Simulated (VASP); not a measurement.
# ScAl3 (Pm-3m) in VASP: a series of runs, part 2 of 2

VASP 6.6.1. Earlier steps stand in the parts before.

## 3. Vibrations by perturbation theory, PBEsol

This run uses another cell than the first one, of 16.08 Å³/atom.

INCAR

```
ALGO = Normal
EDIFF = 1E-8
ENCUT = 520
GGA = PS
IBRION = 8
ISIF = 2
ISMEAR = -1
LASPH = True
LCHARG = False
LREAL = False
LWAVE = False
NBANDS = 18
NELM = 80
NSW = 1
PREC = Accurate
SIGMA = 0.15
```

KPOINTS

```
k-points
0
Gamma
  10 10 10
```

POSCAR

```
ScAl3
1.0
    4.0067884651      0.0000000000      0.0000000000
    0.0000000000      4.0067884651      0.0000000000
    0.0000000000      0.0000000000      4.0067884651
Sc Al
1 3
Direct
    0.0000000000      0.0000000000      0.0000000000
    0.5000000000      0.0000000000      0.5000000000
    0.0000000000      0.5000000000      0.5000000000
    0.5000000000      0.5000000000      0.0000000000
```

Potentials or basis: VASP PAW PBE potentials, release 64 (Sc_sv, Al).

On the command line:

```bash
$ cat potpaw_PBE.64/Sc_sv/POTCAR potpaw_PBE.64/Al/POTCAR > POTCAR
$ mpirun -np 1 vasp_std > vasp.out
```

OUTCAR:

```text
EDIFF = 1E-8
   ENCUT = 520
   GGA = PS
   IBRION = 8
   ISIF = 2
   ISMEAR = -1
   LASPH = True
   LREAL = False
   NELM = 80
   NSW = 1
   PREC = Accurate

 ion  position               nearest neighbor table
   1  0.000  0.000  0.000-   2 2.83   3 2.83   4 2.83   2 2.83   3 2.83   3 2.83   4 2.83   3 2.83
                             2 2.83   4 2.83   2 2.83   4 2.83
   2  0.500  0.000  0.500-   1 2.83   3 2.83   4 2.83   1 2.83   4 2.83   3 2.83   4 2.83   4 2.83
                             1 2.83   3 2.83   1 2.83   3 2.83
   3  0.000  0.500  0.500-   1 2.83   2 2.83   4 2.83   1 2.83   4 2.83   1 2.83   2 2.83   1 2.83
                             2 2.83   4 2.83   4 2.83   2 2.83
   4  0.500  0.500  0.000-   1 2.83   2 2.83   3 2.83   2 2.83   3 2.83   1 2.83   2 2.83   2 2.83
                             1 2.83   3 2.83   3 2.83   1 2.83

  LATTYP: Found a simple cubic cell.
 ALAT       =     4.0067884651

  Lattice vectors:

 A1 = (   4.0067884651,   0.0000000000,   0.0000000000)
 A2 = (   0.0000000000,   4.0067884651,   0.0000000000)
 A3 = (   0.0000000000,   0.0000000000,   4.0067884651)

Analysis of symmetry for initial positions (statically):
=====================================================================
 Subroutine PRICEL returns:
 Original cell was already a primitive cell.

 Routine SETGRP: Setting up the symmetry group for a
 simple cubic supercell.

 Subroutine GETGRP returns: Found 48 space group operations
 (whereof 48 operations were pure point group operations)
 out of a pool of 48 trial point group operations.

The static configuration has the point symmetry O_h .

Analysis of symmetry for dynamics (positions and initial velocities):
=====================================================================
 Subroutine PRICEL returns:
 Original cell was already a primitive cell.

 Routine SETGRP: Setting up the symmetry group for a
 simple cubic supercell.

 Subroutine GETGRP returns: Found 48 space group operations
 (whereof 48 operations were pure point group operations)
 out of a pool of 48 trial point group operations.

The dynamic configuration has the point symmetry O_h .

 Subroutine INISYM returns: Found 48 space group operations
 (whereof 48 operations are pure point group operations),
 and found     1 'primitive' translations

----------------------------------------------------------------------------------------

                                     Primitive cell

  volume of cell :      64.3264

[... 672 lines left out ...]
     0.000000000  0.000000000  4.006788465     0.000000000  0.000000000  0.249576440

 POSITION                                       TOTAL-FORCE (eV/Angst)
 -----------------------------------------------------------------------------------
      0.00000      0.00000      0.00000         0.000000      0.000000      0.000000
      2.00339      0.00000      2.00339         0.000000      0.000000      0.000000
      0.00000      2.00339      2.00339         0.000000      0.000000      0.000000
      2.00339      2.00339      0.00000         0.000000      0.000000      0.000000
 -----------------------------------------------------------------------------------
    total drift:                               -0.000000     -0.000000      0.000000

  FREE ENERGIE OF THE ION-ELECTRON SYSTEM (eV)
  ---------------------------------------------------
  free  energy   TOTEN  =       -20.7598924292 eV

  energy  without entropy=      -20.6657604992  energy(sigma->0) =      -20.71282646

[... ionic steps 2 to 3 ...]

--------------------------------------- Ionic step        4  -------------------------------------------

------------------------ aborting loop because EDIFF is reached ----------------------------------------

[... ionic steps 5 to 6 ...]

--------------------------------------- Ionic step        7  -------------------------------------------

------------------------ aborting loop because EDIFF is reached ----------------------------------------

--------------------------------------- Ionic step        8  -------------------------------------------

 Free energy of the ion-electron system (eV)
  ---------------------------------------------------
  ---------------------------------------------------
  free energy    TOTEN  =        -0.00745474 eV

  energy without entropy =       -0.00745474

------------------------ aborting loop because EDIFF is reached ----------------------------------------

 INTERNAL STRAIN TENSOR  FOR ION    2  DIRECTION 2   (eV/Angst):
 -----------------------------------------------------------------------------
    -0.00676 -0.00000 -0.00000
    -0.00000  0.00561 -0.00000
    -0.00000  0.00000 -0.00676

 INTERNAL STRAIN TENSOR FOR ION    4 for displacements in x,y,z  (eV/Angst):
          X           Y           Z          XY          YZ          ZX
  --------------------------------------------------------------------------------
  x     0.00000     0.00000     0.00000     0.00000     0.00000     0.00000
  y     0.00000     0.00000     0.00000     0.00000     0.00000     0.00000
  z     0.00000     0.00000     0.00000     0.00000     0.00000     0.00000

 SECOND DERIVATIVES (NOT SYMMETRIZED)
 ------------------------------------
               1X          1Y          1Z          2X          2Y          2Z          3X          3Y          3Z          4X          4Y          4Z
  1X   -11.269296   -0.000000    0.000000    5.089152   -0.000000   -0.000000    1.090992    0.000000   -0.000000    5.089152    0.000000    0.000000
  1Y    -0.000000  -11.269296    0.000000    0.000000    1.090992   -0.000000   -0.000000    5.089152   -0.000000    0.000000    5.089152   -0.000000
  1Z     0.000000    0.000000  -11.269296    0.000000   -0.000000    5.089152   -0.000000    0.000000    5.089152    0.000000    0.000000    1.090992
  2X     5.086730    0.000000    0.000000   -7.601657    0.000000    0.000000    2.358982    0.000000    0.000000    0.155945    0.000000    0.000000
  2Y    -0.000000    1.087824    0.000000   -0.000000   -5.806433    0.000000    0.000000    2.359304   -0.000000   -0.000000    2.359304    0.000000
  2Z     0.000000    0.000000    5.086730    0.000000    0.000000   -7.601657    0.000000    0.000000    0.155945    0.000000    0.000000    2.358982
  3X     1.087824   -0.000000    0.000000    2.359304    0.000000   -0.000000   -5.806433   -0.000000   -0.000000    2.359304   -0.000000    0.000000
  3Y     0.000000    5.086730    0.000000    0.000000    2.358982    0.000000    0.000000   -7.601657    0.000000    0.000000    0.155945    0.000000
  3Z     0.000000    0.000000    5.086730    0.000000    0.000000    0.155945    0.000000    0.000000   -7.601657    0.000000    0.000000    2.358982
  4X     5.086730    0.000000    0.000000    0.155945    0.000000    0.000000    2.358982    0.000000    0.000000   -7.601657    0.000000    0.000000
  4Y     0.000000    5.086730    0.000000    0.000000    2.358982    0.000000    0.000000    0.155945    0.000000    0.000000   -7.601657    0.000000
  4Z    -0.000000    0.000000    1.087824    0.000000    0.000000    2.359304   -0.000000    0.000000    2.359304   -0.000000   -0.000000   -5.806433

 Eigenvectors and eigenvalues of the dynamical matrix
 ----------------------------------------------------

   1 f  =   10.935983 THz    68.712811 2PiTHz  364.785142 cm-1    45.227573 meV
             X         Y         Z           dx          dy          dz
      0.000000  0.000000  0.000000     0.500909    0.348795    0.014794
      2.003394  0.000000  2.003394    -0.432598    0.152356   -0.012777
      0.000000  2.003394  2.003394     0.218800   -0.301228   -0.012777
      2.003394  2.003394  0.000000    -0.432598   -0.301228    0.006462
[... 71 lines left out ...]
  12 f/i=    0.001739 THz     0.010928 2PiTHz    0.058014 cm-1     0.007193 meV
             X         Y         Z           dx          dy          dz
      0.000000  0.000000  0.000000     0.013506    0.040625   -0.595875
      2.003394  0.000000  2.003394     0.010466    0.031488   -0.461784
      0.000000  2.003394  2.003394     0.010468    0.031483   -0.461784
      2.003394  2.003394  0.000000     0.010466    0.031483   -0.461854

--------------------------------------------------------------------------------------------------------

 ELASTIC MODULI CONTR FROM IONIC RELAXATION (kBar)
 Direction    XX          YY          ZZ          XY          YZ          ZX
 --------------------------------------------------------------------------------
 XX           0.0000      0.0000      0.0000      0.0000      0.0000      0.0000
 YY           0.0000      0.0000      0.0000      0.0000      0.0000      0.0000
 ZZ           0.0000      0.0000      0.0000      0.0000      0.0000      0.0000
 XY           0.0000      0.0000      0.0000      0.0000      0.0000      0.0000
 YZ           0.0000      0.0000      0.0000      0.0000      0.0000      0.0000
 ZX           0.0000      0.0000      0.0000      0.0000      0.0000      0.0000
 --------------------------------------------------------------------------------
```

OSZICAR:

```text
N       E                     dE             d eps       ncg     rms          rms(c)
DAV:   1     0.106582375857E+03    0.10658E+03   -0.82837E+03  2024   0.101E+03
DAV:   2    -0.166619439773E+02   -0.12324E+03   -0.12038E+03  2016   0.292E+02
DAV:   3    -0.216380585684E+02   -0.49761E+01   -0.48087E+01  3092   0.562E+01
DAV:   4    -0.217609053637E+02   -0.12285E+00   -0.12229E+00  3112   0.871E+00
[... 61 lines left out ...]
RMM:   8    -0.745423001435E-02    0.50604E-07   -0.63996E-09  8528   0.532E-04    0.127E-04
RMM:   9    -0.745461644633E-02   -0.38643E-06   -0.19453E-09  8333   0.264E-04    0.139E-04
RMM:  10    -0.745472322464E-02   -0.10678E-06   -0.10235E-09  8797   0.103E-04    0.609E-06
RMM:  11    -0.745474394255E-02   -0.20718E-07   -0.50319E-10  9153   0.427E-05    0.745E-06
RMM:  12    -0.745474151987E-02    0.24227E-08   -0.41862E-10  8451   0.260E-05    0.589E-06
 Linear response finished
```

stdout:

```text
POSCAR found type information on POSCAR ScAl
 POSCAR found :  2 types and       4 ions
 scaLAPACK will be used
 -----------------------------------------------------------------------------
|                                                                             |
|                                                                             |
|     You enforced a specific xc type in the INCAR file but a different       |
|     I HOPE YOU KNOW WHAT YOU ARE DOING!                                     |
|                                                                             |
 -----------------------------------------------------------------------------

 LDA part: xc-table for (Slater+PW92), standard interpolation
 POSCAR, INCAR and KPOINTS ok, starting setup
 FFT: planning ... GRIDC
 FFT: planning ... GRID_SOFT
 FFT: planning ... GRID
 WAVECAR not read
 entering main loop
 Linear response reoptimize wavefunctions to high precision
 Linear response DOF=           3
 Linear response progress:
 first order change of Fermi-energy   0.69055E-03
 force on displaced ion       1 direction 1 : -11.269   0.000  -0.000
 Linear response progress:
 first order change of Fermi-energy   0.18736E-04
 force on displaced ion       2 direction 1 :  -7.602   0.000   0.000
 Linear response progress:
 first order change of Fermi-energy   0.29195E-04
 force on displaced ion       2 direction 2 :  -0.000  -5.806   0.000
 Linear response finished
```

Wall time 14 min (1 thread of AMD EPYC 7R43 (Zen 3), shared host); peak memory 0.55 GiB.

Results:

```yaml
Highest_phonon_frequency_at_Γ: 365 cm⁻¹
```

Phonon frequencies in cm⁻¹ (negative: imaginary):
| q point | frequencies |
| --- | --- |
| (0.000, 0.000, 0.000) | 0 0 0 262 262 262 280 280 280 365 365 365 |

Caveat: the cell stands under pressure or tension, which shifts response properties; the PAW data sets were made with another functional, which shifts forces and pressure a little.
